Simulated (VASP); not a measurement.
Write the native input for VASP 6.6.1 that does the following.

| Property | Result |
| --- | --- |
| Task | single point |
| Functional | PBE |
| Potentials or basis | VASP PAW PBE potentials, release 64 (Cd) |
| Cutoff | 520 eV |
| k mesh | 9 × 9 × 9 |
| Occupations | fermi-dirac, width 0.08 eV |
| Spin | no spin polarisation |
| Dipole correction | no |
| Further INCAR settings | ALGO = Normal; EDIFF = 1e-06; NBANDS = 19 |

The structure of Cd lies in POSCAR:

```
Cd
1.0
    0.0000000000      3.3399999803      3.3399999803
    3.3399999803      0.0000000000      3.3399999803
    3.3399999803      3.3399999803      0.0000000000
Cd
2
Direct
    0.0000000000      0.0000000000      0.0000000000
    0.2500000000      0.2500000000      0.2500000000
```

One way to write it, as run:

INCAR

```
PREC = Accurate
ENCUT = 520
EDIFF = 1E-6
ISMEAR = -1
SIGMA = 0.08
LREAL = False
LASPH = True
NELM = 80
ALGO = Normal
ISIF = 2
LWAVE = False
LCHARG = False
GGA = PE
NBANDS = 19
```

KPOINTS

```
Automatic mesh
0
Gamma
  9 9 9
```

Potentials or basis: VASP PAW PBE potentials, release 64 (Cd).

Command:

```bash
$ cat potpaw_PBE.64/Cd/POTCAR > POTCAR
$ mpirun -np 1 vasp_std > vasp.out
```

It gave:

* Pressure: 0.1 GPa
* Band gap on the k mesh: zero (band 12 reaches 4.36 eV, above the bottom of band 13 at -0.29 eV)

It took 28 s on 1 thread of Intel(R) Xeon(R) Platinum 8488C (Sapphire Rapids), with other jobs on the host, peak memory 0.21 GiB.
